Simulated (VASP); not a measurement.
Set up this calculation in VASP 6.6.1, as the native input.

| Property | Result |
| --- | --- |
| Task | single point |
| Functional | RPBE |
| Potentials or basis | VASP PAW PBE potentials, release 64 (Hf_pv, N) |
| Cutoff | 600 eV |
| k mesh | 8 × 8 × 8 |
| Occupations | gaussian, width 0.1 eV |
| Spin | no spin polarisation |
| Dipole correction | no |
| Further INCAR settings | ALGO = Normal; EDIFF = 1e-06; NBANDS = 14 |

The structure of HfN lies in POSCAR:

```
HfN
1.0
    0.0000000000      2.2885682165      2.2885682165
    2.2885682165      0.0000000000      2.2885682165
    2.2885682165      2.2885682165      0.0000000000
Hf N
1 1
Direct
    0.0000000000      0.0000000000      0.0000000000
    0.5000000000      0.5000000000      0.5000000000
```

These files were run (other wordings do the same):

INCAR

```
PREC = Accurate ; ENCUT = 600
EDIFF = 1E-6 ; ISMEAR = 0
SIGMA = 0.1 ; LREAL = False
LASPH = True ; NELM = 120
ALGO = Normal ; ISIF = 2
LWAVE = False ; LCHARG = False
GGA = RP ; NBANDS = 14
GGA_COMPAT = False
```

KPOINTS

```
Automatic mesh
0
Gamma
  8 8 8
```

Potentials or basis: VASP PAW PBE potentials, release 64 (Hf_pv, N).

Run with:

```console
$ cat potpaw_PBE.64/Hf_pv/POTCAR potpaw_PBE.64/N/POTCAR > POTCAR
$ mpirun -np 1 vasp_std > vasp.out
```

It gave:

```
Pressure               : -2.7 GPa
Band gap on the k mesh : zero (an odd number of electrons rules out a gap without spin polarisation)
```

Caveat: the PAW data sets were made with another functional, which shifts forces and pressure a little; spin-orbit coupling is left out, which moves the levels of the heavy elements; an odd number of electrons without spin polarisation forces a metal; a magnetic or distorted state may lie lower.

Run time: 15 s on 1 thread of AMD EPYC (Zen 3), with other jobs on the host, peak memory 0.13 GiB.
